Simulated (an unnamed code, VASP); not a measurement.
**One calculation of Ca, two programs**

```
CELL_PARAMETERS angstrom
1.95318 -3.38282 0.00000
1.95318 3.38282 0.00000
0.00000 0.00000 6.41994
ATOMIC_POSITIONS crystal
Ca 0.83344 0.16656 0.25000
Ca 0.16656 0.83344 0.75000
```

Alike in both runs: functional PBE; k mesh 12 × 12 × 8; occupations gaussian, width 0.1 eV; no spin polarisation.

The unnamed code relaxed the structure, and its values are those at the end. VASP's run is a single point on that final structure, the one shown.

```csv
,VASP,unnamed code
version,VASP 6.6.1,unnamed code
potentials or method,"VASP PAW PBE potentials, release 64 (Ca_sv)","scalar-relativistic, plane waves, PAW"
plane-wave cutoff (eV),520,420
valence electrons in the cell,20,20
```

```csv
,VASP,unnamed code,unnamed code less VASP
gap on the k mesh at the Fermi level (eV),none,none,-
pressure (GPa),0.0,0.0,+0.01
```

A gap of «none» marks a metal or a gap that the smearing closes.

Run times:

|  | unnamed code | VASP |
| --- | --- | --- |
| wall time | 24 s | not given |
| run on | 1 thread | 1 core |
| processor | not recorded | virtual AMD Turin |
| launch command | `dft run input.yaml --threads 1 --pin off --max-ram 1331MiB --backend cpu --events-out ev --progress --plain --runs-dir out` | `mpirun -np 1 vasp_std > vasp.out` |

Each run was timed once on a shared host, so it is rough. The unnamed code's time covers its whole relaxation, of 4 steps. The unnamed code was a development build. These times show the scale of the cost.
